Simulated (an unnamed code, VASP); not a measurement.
One calculation of Ti4B, two programs

```xyz
5
Lattice="-2.7009 2.7009 2.7009 2.7009 -2.7009 2.7009 2.7009 2.7009 -2.7009" Properties=species:S:1:pos:R:3 pbc="T T T"
Ti    1.3504    1.3504    1.3504
Ti    1.3504    1.3504   -1.3504
Ti    1.3504   -1.3504    1.3504
Ti   -1.3504    1.3504    1.3504
B     0.0000    0.0000    0.0000
```

Alike in both runs: task single point; functional PBE; k mesh 4 × 4 × 4; occupations gaussian, width 0.1 eV; collinear spin.

```csv
,VASP,unnamed code
version,VASP 6.6.1,unnamed code
potentials or method,"VASP PAW PBE potentials, release 64 (Ti_sv, B)","scalar-relativistic, plane waves, PAW"
plane-wave cutoff (eV),520,420
valence electrons in the cell,51,51
```

|  | VASP | unnamed code | unnamed code less VASP |
| --- | --- | --- | --- |
| gap on the k mesh at the Fermi level (eV) | none | none | - |
| pressure (GPa) | 0.6 | 0.7 | +0.09 |
| net moment per atom (μB) | 0.29 | 0.29 | 0.000 |
| size of the moment on the site where the two differ most (μB) | 0.28 | 0.23 | -0.050 |

Site moments also hang on the region over which each program counts them. A gap of «none» marks a metal or a gap that the smearing closes.

The k mesh is coarse, so the values compare programs but aren't converged.

Run times:

|  | VASP | unnamed code |
| --- | --- | --- |
| wall time | not given | 8.2 s |
| run on | 1 core | 1 thread |
| processor | Intel Xeon Platinum 8559C (Emerald Rapids) | Intel Xeon at 2.7 GHz |
| launch command | `mpirun -np 1 vasp_std > vasp.out` | `dft run input.yaml --threads 1 --pin off --max-ram 2560MiB --backend cpu --events-out ev --progress --plain --runs-dir out` |

Each time is that of a single run on a shared host, so it is rough. A time includes anything else that the run computed. The unnamed code was a development build.
